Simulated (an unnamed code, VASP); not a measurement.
## Two plane-wave programs on Sc

File INCAR:

```
SYSTEM = Sc
ALGO = Normal
EDIFF = 1E-6
ENCUT = 520
ISIF = 2
ISMEAR = -5
ISPIN = 2
LASPH = .TRUE.
LCHARG = .FALSE.
LMAXMIX = 4
LORBIT = 11
LREAL = .FALSE.
LWAVE = .FALSE.
MAGMOM = 0.5 -0.5
NBANDS = 22
NELM = 150
PREC = Accurate
SIGMA = 0.05
```

File KPOINTS:

```
k-points
0
G
  9 9 5
  0 0 0
```

Contents of POSCAR:

```
Sc
1.0
    3.3090000000      0.0000000000      0.0000000000
   -1.6545000000      2.8656780611      0.0000000000
    0.0000000000      0.0000000000      5.2733000000
Sc
2
Direct
    0.6666666667      0.3333333333      0.7500000000
    0.3333333333      0.6666666667      0.2500000000
```

input.yaml

```yaml
crystal:
  lattice:
    - [3.309, 0.0, 0.0]
    - [-1.6545, 2.8656780611, 0.0]
    - [0.0, 0.0, 5.2733]
  atoms:
    - { symbol: Sc, position: [0.6666666667, 0.3333333333, 0.75], spin: 0.5 }
    - { symbol: Sc, position: [0.3333333333, 0.6666666667, 0.25], spin: -0.5 }
hamiltonian:
  xc: lda
  pseudopotentials: { kind: paw, accuracy: standard, xc_functional: pbe }
magnetization:
  spin_polarized: true
kpoints:
  mp_grid: { grid: [9, 9, 5] }
scf:
  occupations: { method: tetrahedron }
output:
  forces: true
  stress: true
  write_density: true
  write_potential: true
  elf: true
  volumetric_format: npy
```

Alike in both runs: functional LDA; k mesh 9 × 9 × 5; occupations tetrahedron; collinear spin.

```csv
,VASP,unnamed code
version,VASP 6.6.1,unnamed code
potentials or method,"VASP PAW LDA potentials, release 64 (Sc_sv)",SSSP efficiency PAW
plane-wave cutoff (eV),520,1225
valence electrons in the cell,22,22
task,single point,electrostatic potential
```

|  | VASP | unnamed code | unnamed code less VASP |
| --- | --- | --- | --- |
| gap on the k mesh at the Fermi level (eV) | none | none | - |
| pressure (GPa) | -5.3 | -5.3 | -0.01 |
| traceless stress, the component that is largest in VASP (GPa) | -1.22 | -1.20 | +0.018 |
| net moment per atom (μB) | 0.00 | 0.00 | 0.000 |

LDA's correlation is that of Perdew and Zunger in VASP and of Perdew and Wang (1992) in the unnamed code. A gap of «none» marks a metal or a gap that the smearing closes.

Time and hardware:

|  | VASP | unnamed code |
| --- | --- | --- |
| wall time | not given | 67 s |
| run on | 1 core | 1 thread |
| processor | Intel Xeon Platinum 8559C (Emerald Rapids) | Arm Neoverse V1 |
| launch command | `mpirun -np 1 vasp_std > vasp.out` | `dft run input.yaml --threads 1 --pin off --max-ram 2560MiB --backend cpu --events-out ev --progress --plain --runs-dir out` |

Each time is that of a single run on a shared host, so it is rough. A time includes anything else that the run computed. The unnamed code was a development build.
